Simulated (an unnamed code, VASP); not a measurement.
# One calculation of HfN, two programs

```
Hf N
1.0
     0.00000    2.45482    2.45482
     2.45482    0.00000    2.45482
     2.45482    2.45482    0.00000
Hf N
1 1
Direct
  0.00000 0.00000 0.00000
  0.67062 0.77646 0.77646
```

Change from the starting cell: all N atoms moved +0.225 Å, as atom 2 towards its neighbour atom 1 (Hf) at 2.126 Å.

Alike in both runs: task single point; functional LDA; k mesh 16 × 16 × 16; occupations gaussian, width 0.15 eV; no spin polarisation.

|  | VASP | unnamed code |
| --- | --- | --- |
| version | VASP 6.6.1 | unnamed code |
| potentials or method | VASP PAW LDA potentials, release 64 (Hf_pv, N) | scalar-relativistic, plane waves, PAW |
| plane-wave cutoff (eV) | 520 | 420 |
| valence electrons in the cell | 15 | 31 |

VASP gave:

* gap on the k mesh at the Fermi level (eV): none
* pressure (GPa): -3.4
* traceless stress, the component that is largest in VASP (GPa): -10.04
* rms of the force components (eV/Å): 2.190

Which values does the unnamed code return?

gap on the k mesh at the Fermi level (eV): none; pressure (GPa): -3.3; traceless stress, the component that is largest in VASP (GPa): -9.90; rms of the force components (eV/Å): 2.167.

LDA's correlation is that of Perdew and Zunger in VASP and of Perdew and Wang (1992) in the unnamed code. Atom by atom the forces differ by 0.022 eV/Å (rms over components). A gap of «none» marks a metal or a gap that the smearing closes. VASP's potentials hold 15 valence electrons a cell and the unnamed code's 31, so a difference there can come from the potentials and not from the codes.

Neither program's run includes spin-orbit coupling.

Cost of the runs:

- unnamed code: 19 s of wall time on 1 thread of an Intel Xeon at 2.7 GHz, started by `dft run input.yaml --threads 1 --pin off --max-ram 2560MiB --backend cpu --events-out ev --progress --plain --runs-dir out`.

Each run was timed once on a host shared with other jobs, which can slow it. A run may also have computed things that aren't shown. The unnamed code was a development build.
